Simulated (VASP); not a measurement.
Input of a VASP 6.6.1 run:

The input INCAR:

```
ALGO     = Normal         # electronic algorithm
EDIFF    = 1E-6           # SCF threshold, eV
ENCUT    = 600            # plane-wave cutoff, eV
GGA      = PS             # functional
GGA_COMPAT= False        
ISIF     = 2              # what is computed and relaxed
ISMEAR   = 0              # smearing method
LASPH    = True           # aspherical terms in the spheres
LCHARG   = True           # write CHGCAR
LELF     = True           # ELF
LREAL    = False          # projectors in reciprocal space
LVHAR    = True         
LWAVE    = False          # write WAVECAR
NBANDS   = 18             # bands
NELM     = 120            # most SCF steps
PREC     = Accurate       # precision mode
SIGMA    = 0.1            # smearing width, eV
```

KPOINTS

```
k-points
0
Gamma
  5 5 5
```

File POSCAR:

```
Al3Cu
1.0
    3.8835085563      0.0000000000      0.0000000000
    0.0000000000      3.8835085563      0.0000000000
    0.0000000000      0.0000000000      3.8835085563
Cu Al
1 3
Direct
    0.0000000000      0.0000000000      0.0000000000
    0.0000000000      0.5000000000      0.5000000000
    0.5000000000      0.0000000000      0.5000000000
    0.5000000000      0.5000000000      0.0000000000
```

Potentials or basis: VASP PAW PBE potentials, release 64 (Cu, Al).

Launch:

```bash
$ cat potpaw_PBE.64/Cu/POTCAR potpaw_PBE.64/Al/POTCAR > POTCAR
$ mpirun -np 1 vasp_std > vasp.out
```

(1) Estimate the band gap on the k mesh.

(2) Estimate the pressure.

Results:

(1) zero (bands 10 and 11 overlap by 3.03 eV).

(2) 0.5 GPa.

Caveat: the PAW data sets were made with another functional, which shifts forces and pressure a little.

Timing: the PBEsol single point behind this (4 atoms in its input) took 16 s on one MPI rank of Intel Xeon (Emerald Rapids). The host was shared with other jobs.
